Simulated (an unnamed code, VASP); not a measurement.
**Cd in VASP and in the unnamed code**

INCAR

```
PREC     = Accurate       # precision mode
ENCUT    = 600            # plane-wave cutoff, eV
EDIFF    = 1E-6           # SCF threshold, eV
ISMEAR   = -1             # smearing method
SIGMA    = 0.1            # smearing width, eV
LREAL    = F              # projectors in reciprocal space
LASPH    = T              # aspherical terms in the spheres
NELM     = 80             # most SCF steps
ALGO     = Normal         # electronic algorithm
ISIF     = 3              # what is computed and relaxed
LWAVE    = F              # write WAVECAR
LCHARG   = F              # write CHGCAR
GGA      = PS             # functional
IBRION   = 2              # ionic algorithm
NSW      = 80             # ionic steps
EDIFFG   = -0.01          # ionic threshold
```

File KPOINTS:

```
Automatic mesh
0
Gamma
  12 12 3
```

Contents of POSCAR:

```
Cd
1.0
    3.1252932589      0.0000000000      0.0000000000
   -1.5626466294      2.7065833565      0.0000000000
    0.0000000000      0.0000000000     10.2072077835
Cd
4
Direct
    0.0000000000      0.0000000000      0.0000000000
    0.0000000000      0.0000000000      0.5000000000
    0.3333333333      0.6666666667      0.2500000000
    0.6666666667      0.3333333333      0.7500000000
```

Input for the unnamed code:

```yaml
crystal:
  lattice:
    - [3.1252932589, 0.0, 0.0]
    - [-1.5626466294, 2.7065833565, 0.0]
    - [0.0, 0.0, 10.2072077835]
  atoms:
    - { symbol: Cd, position: [0.0, 0.0, 0.0] }
    - { symbol: Cd, position: [0.0, 0.0, 0.5] }
    - { symbol: Cd, position: [0.3333333333, 0.6666666667, 0.25] }
    - { symbol: Cd, position: [0.6666666667, 0.3333333333, 0.75] }
hamiltonian:
  xc: pbesol
  pseudopotentials:
    kind: paw
    paw:
      Cd: "pseudopotentials/Cd.paw"
basis:
  ecutwfc: 420
  fft_grid_basis: typed
kpoints:
  mp_grid: { grid: [12, 12, 3], shift: [0, 0, 0] }
magnetization:
  spin_polarized: false
scf:
  occupations: { method: fermi_dirac, width: 0.1 }
relax:
  max_steps: 60
  f_tol: 0.01
  cell: {}
```

Alike in both runs: task relaxation of cell and atoms; functional PBEsol; k mesh 12 × 12 × 3; occupations fermi-dirac, width 0.1 eV; no spin polarisation.

```csv
,VASP,unnamed code
version,VASP 6.6.1,unnamed code
potentials or method,"VASP PAW PBE potentials, release 64 (Cd)","plane waves (420 eV) with PAW, scalar-relativistic"
plane-wave cutoff (eV),600,420
valence electrons in the cell,48,80
```

|  | VASP | unnamed code | unnamed code less VASP |
| --- | --- | --- | --- |
| relaxed volume (Å³/atom) | 20.95 | 20.87 | -0.087 |
| relaxed length of the cell vector where the two differ most in proportion (Å) | 9.943 | 9.923 | -0.0198 |

VASP's potentials were made for PBE, not for PBEsol, and the unnamed code warns of the same on its side. VASP's potentials hold 48 valence electrons a cell and the unnamed code's 80, so a difference there can come from the potentials and not from the codes.

How long it took:

- unnamed code: 14 s of wall time on 2 threads of an Arm Neoverse V2.

Each run was timed once on a shared host, so it is rough. The unnamed code's time covers its whole relaxation, of 7 steps. The unnamed code was a development build. These times show the scale of the cost.
